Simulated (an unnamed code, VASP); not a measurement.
## One calculation of Cl, two programs

Contents of INCAR:

```
SYSTEM = Cl
  PREC = Accurate
  ENCUT = 520
  EDIFF = 1E-6
  ISMEAR = -1
  SIGMA = 0.05
  LREAL = .FALSE.
  LASPH = .TRUE.
  NELM = 60
  ALGO = Normal
  ISIF = 2
  LWAVE = .FALSE.
  LCHARG = .FALSE.
  GGA = PE
  NBANDS = 10
```

Contents of KPOINTS:

```
regular mesh
0
G
  18 18 18
  0 0 0
```

The input POSCAR:

```
Cl
1.0
    2.8840990321      0.0000000000      0.0000000000
    0.0000000000      2.8840990321      0.0000000000
    0.0000000000      0.0000000000      2.8840990321
Cl
1
Direct
    0.0000000000      0.0000000000      0.0000000000
```

Input for the unnamed code:

```yaml
crystal:
  lattice:
    - [2.8840990321, 0.0, 0.0]
    - [0.0, 2.8840990321, 0.0]
    - [0.0, 0.0, 2.8840990321]
  atoms:
    - { symbol: Cl, position: [0.0, 0.0, 0.0] }
kpoints:
  mp_grid: { grid: [18, 18, 18] }
scf:
  occupations: { method: fermi_dirac, width: 0.05 }
hamiltonian:
  xc: pbe
  pseudopotentials: { kind: all_electron, lapw: { basis_error: 0.0005 } }
output:
  forces: true
  stress: true
  eigenvalues: true
```

Change from the starting cell: volume scaled by 1.025.

Alike in both runs: task single point; functional PBE; k mesh 18 × 18 × 18; occupations fermi-dirac, width 0.05 eV; no spin polarisation.

|  | VASP | unnamed code |
| --- | --- | --- |
| version | VASP 6.6.1 | unnamed code |
| potentials or method | VASP PAW PBE potentials, release 64 (Cl), cutoff 520 eV | all-electron LAPW, scalar-relativistic |

```csv
,VASP,unnamed code,unnamed code less VASP
pressure (GPa),-0.9,-0.8,+0.10
```

The unnamed code ran all-electron here, and VASP with PAW potentials.
